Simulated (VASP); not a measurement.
Pd: single point with PBEsol

The system is Pd.

```
CELL_PARAMETERS angstrom
0.00000 1.67895 1.67895
1.67895 0.00000 1.67895
1.67895 1.67895 0.00000
ATOMIC_POSITIONS crystal
Pd 0.00000 0.00000 0.00000
```

```yaml
Program: VASP 6.6.1
Task: single point
Functional: PBEsol
Potentials_or_basis: VASP PAW PBE potentials, release 64 (Pd)
Cutoff: 500 eV
k_mesh: 19 × 19 × 19
Occupations: fermi-dirac, width 0.05 eV
Spin: no spin polarisation
```

The pressure is 272.1 GPa and the band gap on the k mesh is zero (bands 5 and 6 overlap by 3.37 eV).

Levels at points of the mesh, in eV from the Fermi level:
```
           k point  band 1  band 2  band 3  band 4  band 5  band 6  band 7  band 8  band 9  band 10
(0.00, 0.00, 0.00)  -11.30   -5.84   -5.84   -5.84   -2.51   -2.51   15.89   23.49   23.49    23.49
```

Wall time 13 s on 1 thread of Intel Xeon 8481C, on a shared host, peak memory 0.14 GiB.

Caveat: the cell stands under pressure; the PAW data sets were made with another functional, which shifts forces and pressure a little.
